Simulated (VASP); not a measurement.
# Al15CoN16 (a cell with a defect) in VASP: single point with PBE

Aim: the single point of Al15CoN16 (a cell with a defect) with PBE.

Everything below comes from runs of VASP 6.6.1. Logs are shortened: lines on timing, memory, paths and dates and some standing lists are left out, and cuts for length are marked.

### 1 The cell of the first run

The cell holds a defect, 32 atoms: a = 6.226 Å, b = 6.226 Å, c = 9.962 Å, α = 90.00°, β = 90.00°, γ = 120.00°.

### 2 Single point, PBE, collinear spin, ferromagnetic start

INCAR

```
PREC = Accurate
ENCUT = 520
EDIFF = 1E-7
ISMEAR = -1
SIGMA = 0.01
LREAL = Auto
LASPH = True
NELM = 150
ALGO = Normal
ISIF = 2
LWAVE = False
LCHARG = True
ISPIN = 2
MAGMOM = 3 0 0 0 0 0 0 0 0 0 0 0 0 0 0 0 0 0 0 0 0 0 0 0 0 0 0 0 0 0 0 0
LORBIT = 11
LMAXMIX = 4
GGA = PE
LVHAR = True
NELECT = 135.0
NBANDS = 93
KPAR = 8
```

KPOINTS

```
regular mesh
0
Gamma
  4 4 2
```

POSCAR

```
Al15CoN16
1.0
    6.2260000000      0.0000000000      0.0000000000
   -3.1130000000      5.3918741640      0.0000000000
    0.0000000000      0.0000000000      9.9620000000
Co Al N
1 15 16
Direct
    0.1673237141      0.3338240905      0.0039929421
    0.1671952344      0.3337165483      0.4968383471
    0.1696250700      0.8349452494     -0.0015216504
    0.1671943309      0.8337204107      0.4998121119
    0.6660303651      0.3313364566     -0.0015227599
    0.6671989480      0.3337215145      0.4998194474
    0.6660371066      0.8349590520     -0.0015214948
    0.6672000932      0.8337241801      0.4998169253
    0.3335888842      0.1673273755      0.2492480652
    0.3336289313      0.1673251281      0.7510614170
    0.3335825117      0.6664940664      0.2492498967
    0.3336325444      0.6665652830      0.7510518104
    0.8343935734      0.1673196420      0.2492484222
    0.8344118116      0.1673332911      0.7510772957
    0.8338646208      0.6670562829      0.2480766236
    0.8338841167      0.6670693568      0.7506900305
    0.1671773849      0.3337045963      0.2061477097
    0.1672223814      0.3337381476      0.6879074146
    0.1673843909      0.8338112889      0.1909628655
    0.1656870960      0.8329723077      0.6891441876
    0.6670988617      0.3335344752      0.1909640795
    0.6679817442      0.3352548343      0.6891522222
    0.6670950337      0.8338076454      0.1909641043
    0.6679854432      0.8329815326      0.6891496504
    0.3351779356      0.1657418123      0.4413527637
    0.3401759712      0.1608055299      0.9375669042
    0.3351753875      0.6696765360      0.4413552919
    0.3401954688      0.6796714005      0.9375554412
    0.8312375431      0.1657421425      0.4413524511
    0.8214134211      0.1608397077      0.9375858586
    0.8338611234      0.6670538677      0.4393986079
    0.8338914838      0.6670755888      0.9409776485
```

Potentials or basis: VASP PAW PBE potentials, release 64 (Co, Al, N).

Started as:

```sh
cat potpaw_PBE.64/Co/POTCAR potpaw_PBE.64/Al/POTCAR potpaw_PBE.64/N/POTCAR > POTCAR
mpirun -np 8 vasp_std > vasp.out
```

OUTCAR:

```text
PREC = Accurate
   ENCUT = 520
   EDIFF = 1E-7
   ISMEAR = -1
   LREAL = Auto
   LASPH = True
   NELM = 150
   ISIF = 2
   ISPIN = 2
   LORBIT = 11
   GGA = PE
   NELECT = 135.0

 ion  position               nearest neighbor table
   1  0.167  0.334  0.004-  28 1.98  26 1.98  30 1.98  17 2.01  11 3.03   9 3.03  13 3.03  12 3.09
                            10 3.09  14 3.09   7 3.11   5 3.11   3 3.11   3 3.11   5 3.11   7 3.11
   2  0.167  0.334  0.497-  25 1.89  29 1.89  27 1.89  18 1.90  11 3.05   9 3.05  13 3.05  12 3.10
                            14 3.10  10 3.10   8 3.11   4 3.11   6 3.11   6 3.11   4 3.11   8 3.11
   3  0.170  0.835  0.998-  28 1.86  26 1.86  32 1.90  19 1.92  10 3.05  12 3.05  16 3.06   9 3.07
                            11 3.07  15 3.08   5 3.09   7 3.09   1 3.11   1 3.11   7 3.14   5 3.14
   4  0.167  0.834  0.500-  25 1.88  27 1.88  20 1.89  31 1.90   9 3.08  11 3.08  16 3.08  12 3.08
                            10 3.08  15 3.09   8 3.11   6 3.11   6 3.11   8 3.11   2 3.11   2 3.11
   5  0.666  0.331  0.998-  26 1.86  30 1.86  32 1.90  21 1.92  14 3.05  10 3.05  16 3.06  13 3.07
                             9 3.07  15 3.08   7 3.09   3 3.09   1 3.11   1 3.11   3 3.14   7 3.14
   6  0.667  0.334  0.500-  29 1.88  25 1.88  22 1.89  31 1.90  13 3.08   9 3.08  16 3.08  10 3.08
                            14 3.08  15 3.09   4 3.11   8 3.11   8 3.11   4 3.11   2 3.11   2 3.11
   7  0.666  0.835  0.998-  28 1.86  30 1.86  32 1.90  23 1.92  14 3.05  12 3.05  16 3.06  13 3.07
                            11 3.07  15 3.08   5 3.09   3 3.09   1 3.11   1 3.11   3 3.14   5 3.14
   8  0.667  0.834  0.500-  29 1.88  27 1.88  24 1.89  31 1.90  13 3.08  11 3.08  16 3.08  12 3.08
                            14 3.08  15 3.09   4 3.11   6 3.11   6 3.11   4 3.11   2 3.11   2 3.11
   9  0.334  0.167  0.249-  17 1.85  21 1.89  19 1.89  25 1.91   1 3.03   2 3.05   3 3.07   5 3.07
[... 17 lines left out ...]
  19  0.167  0.834  0.191-  15 1.89   9 1.89  11 1.89   3 1.92
  20  0.166  0.833  0.689-   4 1.89  16 1.89  12 1.91  10 1.91
  21  0.667  0.334  0.191-  15 1.89  13 1.89   9 1.89   5 1.92
  22  0.668  0.335  0.689-   6 1.89  16 1.89  10 1.91  14 1.91
[... 8 lines left out ...]
  31  0.834  0.667  0.439-   4 1.90   8 1.90   6 1.90  15 1.91
  32  0.834  0.667  0.941-  16 1.90   3 1.90   7 1.90   5 1.90

  LATTYP: Found a hexagonal cell.
 ALAT       =     6.2260000000
 C/A-ratio  =     1.6000642467

  Lattice vectors:

 A1 = (   6.2260000000,   0.0000000000,   0.0000000000)
 A2 = (  -3.1130000000,   5.3918741640,   0.0000000000)
 A3 = (   0.0000000000,   0.0000000000,   9.9620000000)

Analysis of symmetry for initial positions (statically):
=====================================================================
 Subroutine PRICEL returns:
 Original cell was already a primitive cell.

 Routine SETGRP: Setting up the symmetry group for a
 hexagonal supercell.

 Subroutine GETGRP returns: Found  1 space group operations
 (whereof  1 operations were pure point group operations)
 out of a pool of 24 trial point group operations.

The static configuration has the point symmetry C_1 .

Analysis of symmetry for dynamics (positions and initial velocities):
=====================================================================
 Subroutine PRICEL returns:
 Original cell was already a primitive cell.

 Routine SETGRP: Setting up the symmetry group for a
 hexagonal supercell.

 Subroutine GETGRP returns: Found  1 space group operations
 (whereof  1 operations were pure point group operations)
 out of a pool of 24 trial point group operations.

The dynamic configuration has the point symmetry C_1 .

Analysis of structural, dynamic, and magnetic symmetry:
=====================================================================
 Subroutine PRICEL returns:
 Original cell was already a primitive cell.

 Routine SETGRP: Setting up the symmetry group for a
 hexagonal supercell.

 Subroutine GETGRP returns: Found  1 space group operations
 (whereof  1 operations were pure point group operations)
 out of a pool of 24 trial point group operations.

The overall configuration has the point symmetry C_1 .

 Subroutine INISYM returns: Found  1 space group operations
 (whereof  1 operations are pure point group operations),
 and found     1 'primitive' translations

----------------------------------------------------------------------------------------

                                     Primitive cell

  volume of cell :     334.4224

  direct lattice vectors                    reciprocal lattice vectors
     6.226000000  0.000000000  0.000000000     0.160616768  0.092732134  0.000000000
    -3.113000000  5.391874164  0.000000000     0.000000000  0.185464269  0.000000000
[... 136 lines left out ...]
   LSORBIT =      F    spin-orbit coupling
   LASPH  =      T    aspherical Exc in radial PAW
   ENCUT  =  520.0 eV  38.22 Ry    6.18 a.u.  11.58 11.58 18.52*2*pi/ulx,y,z
   NELM   =    150;   NELMIN=  2; NELMDL= -5     # of ELM steps
   EDIFF  = 0.1E-06   stopping-criterion for ELM
   LREAL  =      T    real-space projection
   EDIFFG = 0.1E-05   stopping-criterion for IOM
   NSW    =      0    number of steps for IOM
   IBRION =     -1    ionic relax: 0-MD 1-quasi-New 2-CG
   NFREE  =      0    steps in history (QN), initial steepest desc. (CG)
   ISIF   =      2    stress and relaxation
   ISYM   =      2    0-nonsym 1-usesym 2-fastsym
   POTIM  = 0.5000    time-step for ionic-motion
   TEBEG  =    0.0;   TEEND  =   0.0 temperature during run
   PSTRESS=    0.0 pullay stress
   NELECT =     135.0000    total number of electrons
   NUPDOWN=      -1.0000    fix difference up-down
   EMIN   =  10.00;   EMAX   =-10.00  energy-range for DOS
   EFERMI =   0.00;   METHOD = LEGACY
   ISMEAR =    -1;   SIGMA  =   0.01  broadening in eV -4-tet -1-fermi 0-gaus
   EFERMI_NEDOS =   21; number of points for ismear=-14 and -15
   IALGO  =     38    algorithm
   IMIX   =      4    mixing-type and parameters
     AMIX     =   0.40;   BMIX     =  1.00
     AMIX_MAG =   1.60;   BMIX_MAG =  1.00
  volume/ion in A,a.u.               =      10.45        70.52
  Fermi-wavevector in a.u.,A,eV,Ry     =   1.209913  2.286405 19.917439  1.463890
  Thomas-Fermi vector in A             =   2.345476
   LORBIT       =     11    0 simple, 1 ext, 2 COOP (PROOUT), +10 PAW based schemes
   GGA     = PE    functional components
   LHFCALC =     F    Hartree Fock is set to
   AEXX    =    0.0000 exact exchange contribution
   IVDW    =     0    specifies the selected vdW correction
   LEPSILON=     F    determine dielectric tensor
   LRPA    =     F    only Hartree local field effects (RPA)
 spin polarized calculation
  energy-cutoff  :      520.00
  volume of cell :      334.42
 maximum number of plane-waves:      9043
 NGX is ok and might be reduce to    48

 number of electron     134.9999986 magnetization       3.0000161

 Free energy of the ion-electron system (eV)
  ---------------------------------------------------
  ext. energy  EPLUGINS =         0.00000000
  ---------------------------------------------------
  free energy    TOTEN  =      -228.85356950 eV

  energy without entropy =     -228.85356950  energy(sigma->0) =     -228.85356950

 E-fermi :   8.4824     XC(G=0): -11.0033

 val. band max:        8.2424287235   @ k =   0.0000   0.5000   0.5000
 cond. band min:       9.2567629164   @ k =   0.0000   0.5000   0.5000
 fundamental gap:      1.0143341929
 Fermi energy:         8.4824447273

 spin component 1

 k-point     1 :       0.0000    0.0000    0.0000
  band No.  band energies     occupation
      1      -9.1446      1.00000
      2      -8.2771      1.00000
      3      -8.1231      1.00000
      4      -7.2192      1.00000
      5      -7.2192      1.00000
      6      -7.1910      1.00000
[... 1629 lines left out ...]
     78      13.0653      0.00000
     79      13.1541      0.00000
 Fermi energy:         8.4824447273

 spin component 2

 k-point     1 :       0.0000    0.0000    0.0000
  band No.  band energies     occupation
      1      -9.1263      1.00000
      2      -8.2624      1.00000
      3      -8.0781      1.00000
      4      -7.2089      1.00000
      5      -7.2088      1.00000
      6      -7.1736      1.00000
[... 1629 lines left out ...]
     78      13.0856      0.00000
     79      13.2224      0.00000
 [bands above 79 left out]

------------------------ aborting loop because EDIFF is reached ----------------------------------------

  FORCE on cell =-STRESS in cart. coord.  units (eV):
  Direction    XX          YY          ZZ          XY          YZ          ZX
  --------------------------------------------------------------------------------------
  -------------------------------------------------------------------------------------
  Total       20.3724632     20.3747205     21.8993402      0.0009776     -0.0016448     -0.0003435
  in kB       97.6020010     97.6128158    104.9170837      0.0046836     -0.0078800     -0.0016457
  external PRESSURE =     100.0439668 kB  Pullay stress =       0.0000000 kB

 VOLUME and BASIS-vectors are now :
 -----------------------------------------------------------------------------
  energy-cutoff  :      520.00
  volume of cell :      334.42
      direct lattice vectors                 reciprocal lattice vectors
     6.226000000  0.000000000  0.000000000     0.160616768  0.092732134  0.000000000
    -3.113000000  5.391874164  0.000000000     0.000000000  0.185464269  0.000000000
     0.000000000  0.000000000  9.962000000     0.000000000  0.000000000  0.100381450

 POSITION                                       TOTAL-FORCE (eV/Angst)
 -----------------------------------------------------------------------------------
      0.00256      1.79994      0.03978        -0.001522     -0.001838     -0.008643
      0.00210      1.79936      4.94950        -0.000216      0.000317     -0.027361
     -1.54310      4.50192      9.94684        -0.000850      0.000512      0.002576
     -1.55442      4.49532      4.97913         0.002849      0.000723      0.004917
      3.11525      1.78652      9.94683         0.001202      0.000700      0.002347
      3.11511      1.79938      4.97920        -0.001834     -0.007303      0.004374
[... 24 lines left out ...]
      3.11508      3.59667      4.37729         0.000285      0.000044     -0.002302
      3.11520      3.59679      9.37402         0.000054      0.000001      0.011103
 -----------------------------------------------------------------------------------
    total drift:                               -0.011398     -0.007957      0.032869

  FREE ENERGIE OF THE ION-ELECTRON SYSTEM (eV)
  ---------------------------------------------------
  free  energy   TOTEN  =      -228.8535695000 eV

  energy  without entropy=     -228.8535695000  energy(sigma->0) =     -228.85356950

 total charge

# of ion       s       p       d       tot
------------------------------------------
    1        0.419   0.535   7.236   8.190
    2        0.370   0.442   0.000   0.812
    3        0.375   0.452   0.000   0.827
    4        0.373   0.451   0.000   0.824
    5        0.375   0.452   0.000   0.827
    6        0.373   0.451   0.000   0.824
[... 24 lines left out ...]
   31        1.224   2.645   0.000   3.868
   32        1.223   2.644   0.000   3.867
--------------------------------------------------
tot         25.606  49.539   7.236  82.381

 magnetization (x)

# of ion       s       p       d       tot
------------------------------------------
    1        0.014   0.085   2.199   2.298
    2        0.000   0.001   0.000   0.001
    3        0.001   0.002   0.000   0.003
    4        0.000   0.000   0.000   0.001
    5        0.001   0.002   0.000   0.003
    6        0.000   0.000   0.000   0.001
[... 24 lines left out ...]
   31        0.000   0.001   0.000   0.001
   32       -0.000   0.001   0.000   0.001
--------------------------------------------------
tot          0.046   0.384   2.199   2.630
```

It took 20 min on 8 MPI ranks of AMD EPYC 7R43 (Zen 3), shared host; peak memory 1.1 GiB.

What came out:

```yaml
Free_energy: -228.8536 eV
Largest_force: 0.027 eV/Å
Net_moment: 3.00 μB per cell
Site_moments: Co +2.30; Al +0.00; N +0.05, +0.01, -0.00, +0.00, +0.08 (each value once) μB
Valence_electrons_inside_the_program's_atomic_spheres: Co 8.19; Al 0.81, 0.83, 0.82 (each value once); N 3.86, 3.87, 3.88, 3.85 (each value once)
```

Forces in eV/Å, atoms in the order of the input:
```
Co  -0.002 -0.002 -0.009
Al   0.000  0.000 -0.027
Al  -0.001  0.001  0.003
Al   0.003  0.001  0.005
Al   0.001  0.001  0.002
Al  -0.002 -0.007  0.004
Al   0.001  0.001  0.002
Al  -0.007  0.001  0.005
Al  -0.006  0.002 -0.003
Al  -0.005  0.002 -0.007
Al  -0.001 -0.007 -0.004
Al  -0.002 -0.005 -0.007
Al   0.007  0.004 -0.004
Al   0.005  0.003 -0.008
Al   0.002  0.003  0.000
Al  -0.001 -0.001 -0.007
N    0.002  0.002  0.002
N    0.000  0.000  0.001
N    0.003  0.002 -0.009
N    0.005  0.003  0.003
N    0.000 -0.003 -0.009
N    0.001 -0.004  0.004
N   -0.002  0.002 -0.009
N   -0.003  0.003  0.003
N    0.004 -0.002  0.006
N    0.011 -0.006  0.014
N    0.000  0.004  0.005
N    0.001  0.012  0.015
N   -0.003 -0.002  0.006
N   -0.012 -0.007  0.014
N    0.000  0.000 -0.002
N    0.000  0.000  0.011
```

Levels at points of the mesh, in eV from the Fermi level:
Spin up:
```csv
k point,band 66,band 67,band 68,band 69,band 70,band 71,band 72,band 73
"(0.00, 0.00, 0.00)",-1.46,-1.13,-0.61,-0.61,1.80,2.90,2.90,2.93
"(0.50, 0.00, 0.00)",-1.50,-1.34,-0.99,-0.78,3.44,3.44,3.74,3.81
"(0.00, 0.50, 0.00)",-1.50,-1.34,-0.99,-0.78,3.44,3.44,3.74,3.81
"(0.50, 0.50, 0.00)",-1.50,-1.34,-0.99,-0.78,3.44,3.44,3.74,3.81
"(0.00, 0.00, 0.50)",-1.44,-1.29,-0.62,-0.62,2.58,2.59,2.63,2.75
"(0.50, 0.00, 0.50)",-1.51,-1.33,-0.97,-0.78,3.59,3.60,3.66,3.71
"(0.00, 0.50, 0.50)",-1.51,-1.33,-0.97,-0.78,3.59,3.60,3.66,3.70
"(0.50, 0.50, 0.50)",-1.51,-1.33,-0.97,-0.78,3.59,3.60,3.66,3.70
```
Spin down:
| k point | band 63 | band 64 | band 65 | band 66 | band 67 | band 68 | band 69 | band 70 |
| --- | --- | --- | --- | --- | --- | --- | --- | --- |
| (0.00, 0.00, 0.00) | -2.72 | -2.50 | -0.37 | -0.37 | 0.95 | 1.17 | 1.17 | 1.85 |
| (0.50, 0.00, 0.00) | -2.83 | -2.75 | -0.40 | -0.25 | 0.78 | 1.16 | 1.19 | 3.49 |
| (0.00, 0.50, 0.00) | -2.83 | -2.75 | -0.40 | -0.25 | 0.78 | 1.16 | 1.19 | 3.49 |
| (0.50, 0.50, 0.00) | -2.83 | -2.75 | -0.40 | -0.25 | 0.78 | 1.16 | 1.19 | 3.49 |
| (0.00, 0.00, 0.50) | -2.77 | -2.77 | -0.36 | -0.36 | 0.86 | 1.13 | 1.14 | 2.59 |
| (0.50, 0.00, 0.50) | -2.84 | -2.76 | -0.41 | -0.24 | 0.77 | 1.17 | 1.19 | 3.60 |
| (0.00, 0.50, 0.50) | -2.84 | -2.76 | -0.41 | -0.24 | 0.77 | 1.17 | 1.19 | 3.60 |
| (0.50, 0.50, 0.50) | -2.84 | -2.76 | -0.41 | -0.24 | 0.77 | 1.17 | 1.19 | 3.60 |

Caveat: the cell carries a net charge on a neutralising background, which shifts energy and pressure; the cell is charged against a uniform background, so pressure and absolute levels hang on convention.
